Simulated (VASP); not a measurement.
# Mg3B (Fm-3m) in VASP: relaxation of cell and atoms with PBE

Aim: the relaxation of cell and atoms of Mg3B with PBE.

All numbers are computed with VASP 6.6.1; they aren't measurements. Logs are shortened: lines on timing, memory, paths and dates and some standing lists are left out, and cuts for length are marked.

### 1 The cell of the first run

It takes space group Fm-3m (No. 225, cubic). The conventional cell has a = 6.447 Å, b = 6.447 Å, c = 6.447 Å, α = 90.00°, β = 90.00°, γ = 90.00°. Mg (site symmetry m-3m) has 8 Mg at 2.79 Å and 6 B at 3.22 Å within 3.7 Å. Within 3.7 Å of Mg (site symmetry -43m) lie 10 Mg at 2.79 to 3.22 Å and 4 B at 2.79 Å. Within 3.7 Å of B (site symmetry m-3m) lie 14 Mg at 2.79 to 3.22 Å.

### 2 Relaxation of cell and atoms, PBE

File INCAR:

```
SYSTEM = Mg3B
PREC = Accurate
ENCUT = 600
EDIFF = 1E-6
ISMEAR = 0
SIGMA = 0.1
LREAL = .FALSE.
LASPH = .TRUE.
NELM = 80
ALGO = Fast
ISIF = 3
LWAVE = .FALSE.
LCHARG = .FALSE.
GGA = PE
IBRION = 2
NSW = 100
EDIFFG = -0.01
```

File KPOINTS:

```
regular mesh
0
G
  12 12 12
  0 0 0
```

File POSCAR:

```
Mg3B
1.0
    0.0000000000      3.2235114882      3.2235114882
    3.2235114882      0.0000000000      3.2235114882
    3.2235114882      3.2235114882      0.0000000000
Mg B
3 1
Direct
    0.5000000000      0.5000000000      0.5000000000
    0.2500000000      0.2500000000      0.2500000000
    0.7500000000      0.7500000000      0.7500000000
    0.0000000000      0.0000000000      0.0000000000
```

Potentials or basis: VASP PAW PBE potentials, release 64 (Mg, B).

The run is started by

```bash
cat potpaw_PBE.64/Mg/POTCAR potpaw_PBE.64/B/POTCAR > POTCAR
mpirun -np 1 vasp_std > vasp.out
```

OUTCAR:

```text
SYSTEM = Mg3B
   PREC = Accurate
   ENCUT = 600
   EDIFF = 1E-6
   ISMEAR = 0
   LREAL = .FALSE.
   LASPH = .TRUE.
   NELM = 80
   ISIF = 3
   GGA = PE
   IBRION = 2
   NSW = 100
   EDIFFG = -0.01

 ion  position               nearest neighbor table
   1  0.500  0.500  0.500-   2 2.79   3 2.79   2 2.79   2 2.79   2 2.79   3 2.79   3 2.79   3 2.79

   2  0.250  0.250  0.250-   1 2.79   4 2.79   4 2.79   4 2.79   4 2.79   1 2.79   1 2.79   1 2.79
                             3 3.22   3 3.22   3 3.22   3 3.22   3 3.22   3 3.22
   3  0.750  0.750  0.750-   1 2.79   4 2.79   1 2.79   1 2.79   1 2.79   4 2.79   4 2.79   4 2.79
                             2 3.22   2 3.22   2 3.22   2 3.22   2 3.22   2 3.22
   4  0.000  0.000  0.000-   2 2.79   3 2.79   3 2.79   3 2.79   3 2.79   2 2.79   2 2.79   2 2.79

  LATTYP: Found a face centered cubic cell.
 ALAT       =     6.4470229764

  Lattice vectors:

 A1 = (   0.0000000000,   3.2235114882,   3.2235114882)
 A2 = (   3.2235114882,   0.0000000000,   3.2235114882)
 A3 = (   3.2235114882,   3.2235114882,   0.0000000000)

Analysis of symmetry for initial positions (statically):
=====================================================================
 Subroutine PRICEL returns:
 Original cell was already a primitive cell.

 Routine SETGRP: Setting up the symmetry group for a
 face centered cubic supercell.

 Subroutine GETGRP returns: Found 48 space group operations
 (whereof 48 operations were pure point group operations)
 out of a pool of 48 trial point group operations.

The static configuration has the point symmetry O_h .

Analysis of symmetry for dynamics (positions and initial velocities):
=====================================================================
 Subroutine PRICEL returns:
 Original cell was already a primitive cell.

 Routine SETGRP: Setting up the symmetry group for a
 face centered cubic supercell.

 Subroutine GETGRP returns: Found 48 space group operations
 (whereof 48 operations were pure point group operations)
 out of a pool of 48 trial point group operations.

The dynamic configuration has the point symmetry O_h .

[... 164 lines left out ...]
 VOLUME and BASIS-vectors are now :
 -----------------------------------------------------------------------------
  energy-cutoff  :      600.00
  volume of cell :       66.99
      direct lattice vectors                 reciprocal lattice vectors
     0.000000000  3.223511488  3.223511488    -0.155110352  0.155110352  0.155110352
     3.223511488  0.000000000  3.223511488     0.155110352 -0.155110352  0.155110352
     3.223511488  3.223511488  0.000000000     0.155110352  0.155110352 -0.155110352

 POSITION                                       TOTAL-FORCE (eV/Angst)
 -----------------------------------------------------------------------------------
      3.22351      3.22351      3.22351        -0.000000     -0.000000     -0.000000
      1.61176      1.61176      1.61176        -0.000000     -0.000000     -0.000000
      4.83527      4.83527      4.83527         0.000000      0.000000      0.000000
      0.00000      0.00000      0.00000        -0.000000     -0.000000     -0.000000
 -----------------------------------------------------------------------------------
    total drift:                               -0.000000      0.000000      0.000000

  FREE ENERGIE OF THE ION-ELECTRON SYSTEM (eV)
  ---------------------------------------------------
  free  energy   TOTEN  =        -8.6719622742 eV

  energy  without entropy=       -8.6674109957  energy(sigma->0) =       -8.66968663

--------------------------------------- Ionic step        2  -------------------------------------------

 number of electron       9.0000000 magnetization

 Free energy of the ion-electron system (eV)
  ---------------------------------------------------
  ext. energy  EPLUGINS =         0.00000000
  ---------------------------------------------------
  free energy    TOTEN  =        -8.67202853 eV

  energy without entropy =       -8.66750665  energy(sigma->0) =       -8.66976759

 E-fermi :   3.9541     XC(G=0):  -9.3750

 val. band max:        3.9500506661   @ k =   0.3333   0.3333   0.0000
 cond. band min:       3.9639936068   @ k =   0.3333   0.0000   0.0000
 fundamental gap:      0.0139429407
 Fermi energy:         3.9540939447

 k-point     1 :       0.0000    0.0000    0.0000
  band No.  band energies     occupation
      1      -5.1664      2.00000
      2       3.4027      2.00000
      3       3.4027      2.00000
      4       3.4027      2.00000
      5       3.4499      2.00000
      6       5.7595      0.00000
      7       5.7595      0.00000
      8       5.7595      0.00000
[... 243 lines left out ...]
 k-point    24 :      -0.4167    0.1667    0.0000
  band No.  band energies     occupation
      1      -3.1506      2.00000
      2      -1.6152      2.00000
      3       1.2328      2.00000
      4       2.4533      2.00000
      5       3.7745      1.98892
      6       5.5041      0.00000
      7       5.6350      0.00000
      8       7.6360      0.00000

 [... further k-points ...]

------------------------ aborting loop because EDIFF is reached ----------------------------------------

  FORCE on cell =-STRESS in cart. coord.  units (eV):
  Direction    XX          YY          ZZ          XY          YZ          ZX
  --------------------------------------------------------------------------------------
  -------------------------------------------------------------------------------------
  Total       -0.0145005     -0.0145005     -0.0145005      0.0000000      0.0000000      0.0000000
  in kB       -0.3474654     -0.3474654     -0.3474654      0.0000000      0.0000000      0.0000000
  external PRESSURE =      -0.3474654 kB  Pullay stress =       0.0000000 kB

 VOLUME and BASIS-vectors are now :
 -----------------------------------------------------------------------------
  energy-cutoff  :      600.00
  volume of cell :       66.86
      direct lattice vectors                 reciprocal lattice vectors
     0.000000000  3.221445843  3.221445843    -0.155209811  0.155209811  0.155209811
     3.221445843  0.000000000  3.221445843     0.155209811 -0.155209811  0.155209811
     3.221445843  3.221445843  0.000000000     0.155209811  0.155209811 -0.155209811

 POSITION                                       TOTAL-FORCE (eV/Angst)
 -----------------------------------------------------------------------------------
      3.22145      3.22145      3.22145         0.000000      0.000000      0.000000
      1.61072      1.61072      1.61072        -0.000000     -0.000000     -0.000000
      4.83217      4.83217      4.83217         0.000000      0.000000      0.000000
      3.22145      3.22145      6.44289         0.000000      0.000000      0.000000
 -----------------------------------------------------------------------------------
    total drift:                                0.000000     -0.000000      0.000000

  FREE ENERGIE OF THE ION-ELECTRON SYSTEM (eV)
  ---------------------------------------------------
  free  energy   TOTEN  =        -8.6720285313 eV

  energy  without entropy=       -8.6675066508  energy(sigma->0) =       -8.66976759

 reached required accuracy - stopping structural energy minimisation
```

OSZICAR:

```text
N       E                     dE             d eps       ncg     rms          rms(c)
DAV:   1     0.793589818539E+01    0.79359E+01   -0.32874E+03  1152   0.928E+02
DAV:   2    -0.854824954823E+01   -0.16484E+02   -0.16094E+02  1616   0.738E+01
DAV:   3    -0.931284191599E+01   -0.76459E+00   -0.75514E+00  1648   0.164E+01
DAV:   4    -0.931717385010E+01   -0.43319E-02   -0.43302E-02  1688   0.131E+00
DAV:   5    -0.931718616086E+01   -0.12311E-04   -0.12310E-04  1704   0.517E-02    0.316E+00
RMM:   6    -0.869117682835E+01    0.62601E+00   -0.15056E+00  1152   0.581E+00    0.111E+00
RMM:   7    -0.868655515112E+01    0.46217E-02   -0.17725E-01  1167   0.259E+00    0.768E-01
RMM:   8    -0.867429939209E+01    0.12256E-01   -0.33148E-02  1152   0.174E+00    0.252E-01
RMM:   9    -0.867190497773E+01    0.23944E-02   -0.64262E-03  1177   0.538E-01    0.761E-02
RMM:  10    -0.867194542263E+01   -0.40445E-04   -0.18614E-03  1179   0.243E-01    0.224E-02
RMM:  11    -0.867197023351E+01   -0.24811E-04   -0.27146E-04  1182   0.114E-01    0.143E-02
RMM:  12    -0.867196286924E+01    0.73643E-05   -0.50259E-05  1151   0.471E-02    0.576E-03
RMM:  13    -0.867196244017E+01    0.42907E-06   -0.14904E-05  1131   0.233E-02    0.191E-03
RMM:  14    -0.867196227424E+01    0.16593E-06   -0.26220E-06   869   0.981E-03
   1 F= -.86719623E+01 E0= -.86696866E+01  d E =-.867196E+01
       N       E                     dE             d eps       ncg     rms          rms(c)
DAV:   1    -0.867203669551E+01   -0.74255E-04   -0.58707E-04  1768   0.218E-01    0.165E-02
RMM:   2    -0.867202870866E+01    0.79869E-05   -0.20636E-05  1140   0.267E-02    0.664E-03
RMM:   3    -0.867202853128E+01    0.17738E-06   -0.39019E-06   983   0.136E-02
   2 F= -.86720285E+01 E0= -.86697676E+01  d E =-.662570E-04
```

CONTCAR:

```text
Mg3B
   1.00000000000000
     0.0000000000000000    3.2214458431560091    3.2214458431560091
     3.2214458431560091    0.0000000000000000    3.2214458431560091
     3.2214458431560091    3.2214458431560091    0.0000000000000000
  Mg              B
     3     1
Direct
     0.5000000000000000    0.5000000000000000    0.5000000000000000
     0.2500000000000000    0.2500000000000000    0.2500000000000000
     0.7500000000000000    0.7500000000000000    0.7500000000000000
     1.0000000000000000    1.0000000000000000    0.0000000000000000

  0.00000000E+00  0.00000000E+00  0.00000000E+00
  0.00000000E+00  0.00000000E+00  0.00000000E+00
  0.00000000E+00  0.00000000E+00  0.00000000E+00
  0.00000000E+00  0.00000000E+00  0.00000000E+00
```

It took 41 s on 1 thread of Intel Xeon 6975P-C (Granite Rapids), shared host; peak memory 0.24 GiB.

Results:

* Free energy: -8.6720 eV
* Relaxed volume: 16.72 Å³/atom
* Relaxed cell: a = 4.556 Å, b = 4.556 Å, c = 4.556 Å, α = 60.00°, β = 60.00°, γ = 60.00°
* Space group after relaxing (to 0.1 Å): Fm-3m (No. 225)
* Energy gained by relaxing: 0.0 meV/atom
* Ionic steps: 2
* Pressure after relaxing: 0.0 GPa
* Band gap on the k mesh: zero (an odd number of electrons rules out a gap without spin polarisation)

Final structure:
```
CELL_PARAMETERS angstrom
0.00000 3.22145 3.22145
3.22145 0.00000 3.22145
3.22145 3.22145 0.00000
ATOMIC_POSITIONS crystal
Mg 0.50000 0.50000 0.50000
Mg 0.25000 0.25000 0.25000
Mg 0.75000 0.75000 0.75000
B 0.00000 0.00000 0.00000
```
